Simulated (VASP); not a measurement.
Crystal: Ta2N.

```
Ta N
1.0
     3.11286    0.00000    0.00000
    -1.55643    2.69582    0.00000
     0.00000    0.00000    4.86984
Ta N
2 1
Direct
  0.33333 0.66667 0.25471
  0.66667 0.33333 0.74529
  0.00000 0.00000 0.00000
```

Base run:

```yaml
Program: VASP 6.6.1
Functional: r2SCAN
Potentials_or_basis: VASP PAW PBE potentials, release 64 (Ta_sv_GW, N)
Cutoff: 770 eV
k_mesh: 10 × 10 × 6
Occupations: fermi-dirac, width 0.05 eV
Spin: no spin polarisation
```

Its results: band gap on the k mesh zero (an odd number of electrons rules out a gap without spin polarisation); pressure -5.5 GPa; largest force 0.144 eV/Å.

Task: After a change of settings the same cell gave: band gap on the k mesh zero (an odd number of electrons rules out a gap without spin polarisation); pressure 3.2 GPa; largest force 0.486 eV/Å. Which change was it?
A. dispersion from none to D3(BJ)
B. hubbard terms from none to Ta d U = 2.0 eV
C. hubbard terms from none to Ta d U = 3.0 eV

Result: C.

Caveats: the PAW data sets were made with another functional, which shifts forces and pressure a little; spin-orbit coupling is left out, which moves the levels of the heavy elements; the cell stands under tension (at least some runs); the stress differs along the axes, from 1 to 7 GPa (at least some runs); U without spin polarisation on a metal has little footing (at least some runs).

Wall-clock times with 3 atoms in the input: r2SCAN single point, 4.2 min; r2SCAN+U single point (3 runs), 3.8 to 12 min each; r2SCAN+D3(BJ) single point, 8.9 min. They ran on one MPI rank of various AMD EPYC and Intel Xeon processors. Launch command: `mpirun -np 1 vasp_std > vasp.out`. This isn't a like-for-like benchmark. The hosts were shared, so the times are rough.
